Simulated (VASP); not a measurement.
Input of a VASP 6.6.1 run:

File INCAR:

```
ALGO = Normal ; DIPOL = 0.5 0.5 0.287
EDIFF = 1E-6 ; ENCUT = 420
GGA = PE ; GGA_COMPAT = False
IDIPOL = 3 ; ISIF = 2
ISMEAR = 0 ; IVDW = 12
LASPH = True ; LCHARG = False
LDIPOL = True ; LREAL = False
LWAVE = False ; NBANDS = 25
NELM = 120 ; NELMDL = -8
PREC = Accurate ; SIGMA = 0.1
```

Contents of KPOINTS:

```
k-points
0
Gamma
  12 12 1
```

POSCAR

```
BW
1.0
    3.6944641849      0.0000000000      0.0000000000
   -1.8472320924      3.1994998375      0.0000000000
    0.0000000000      0.0000000000     31.3600000000
B W
2 2
Direct
    0.0000000000      0.0000000000      0.2498324419
    0.0000000000      0.0000000000      0.3241471499
    0.3333333333      0.6666666667      0.2500524653
    0.3333333333      0.6666666667      0.3239271266
```

Potentials or basis: VASP PAW PBE potentials, release 64 (B, W_sv).

Run with:

```console
$ cat potpaw_PBE.64/B/POTCAR potpaw_PBE.64/W_sv/POTCAR > POTCAR
$ mpirun -np 1 vasp_std > vasp.out
```

(1) Estimate the band gap on the k mesh.

(2) Predict the largest force.

(3) What does it give for the dispersion energy per atom?

Results:

(1) zero (bands 17 and 18 overlap by 0.89 eV).

(2) 0.243 eV/Å.

(3) -0.255 eV.

Caveat: spin-orbit coupling is left out, which moves the levels of the heavy elements.

Time and hardware: the PBE+D3(BJ) single point behind this (4 atoms in its input) needed 6.2 min on one MPI rank of AMD EPYC (Zen 3). The host was shared with other jobs.
